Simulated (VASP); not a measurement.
Write the native input for VASP 6.6.1 that does the following.

| Property | Result |
| --- | --- |
| Task | single point |
| Functional | PBEsol |
| Dispersion | D4 |
| Potentials or basis | VASP PAW PBE potentials, release 64 (S, Mo_sv) |
| Cutoff | 400 eV |
| k mesh | 12 × 12 × 1 |
| Occupations | gaussian, width 0.04 eV |
| Spin | no spin polarisation |
| Dipole correction | yes |
| Further INCAR settings | ALGO = Normal; EDIFF = 1e-06; NBANDS = 20; NELMDL = -8 |

The structure of MoS2 lies in POSCAR:

```
MoS2
1.0
    3.1513997413      0.0000000000      0.0000000000
   -1.5756998707      2.7291922334      0.0000000000
    0.0000000000      0.0000000000     21.3200000000
S Mo
2 1
Direct
    0.6666666667      0.3333333333      0.3571962201
    0.6666666667      0.3333333333      0.5028080973
    0.3333333333      0.6666666667      0.4300294406
```

One way to write it, as run:

INCAR

```
PREC = Accurate ; ENCUT = 400
EDIFF = 1E-6 ; ISMEAR = 0
SIGMA = 0.04 ; LREAL = False
LASPH = True ; NELM = 120
ALGO = Normal ; ISIF = 2
LWAVE = False ; LCHARG = False
LDIPOL = True ; IDIPOL = 3
DIPOL = 0.5 0.5 0.430 ; GGA = PS
IVDW = 13 ; NBANDS = 20
GGA_COMPAT = False ; NELMDL = -8
```

KPOINTS

```
Automatic mesh
0
Gamma
  12 12 1
```

Potentials or basis: VASP PAW PBE potentials, release 64 (S, Mo_sv).

The run is started by

```sh
$ cat potpaw_PBE.64/S/POTCAR potpaw_PBE.64/Mo_sv/POTCAR > POTCAR
$ mpirun -np 1 vasp_std > vasp.out
```

Results of the run:

```
Largest force              : 0.018 eV/Å
Band gap on the k mesh     : 1.77 eV
Dispersion energy per atom : -0.169 eV
```

Caveat: the PAW data sets were made with another functional, which shifts forces and pressure a little.

It took 77 s on 1 thread of Intel(R) Xeon(R) Processor (Emerald Rapids), with other jobs on the host, peak memory 0.27 GiB.
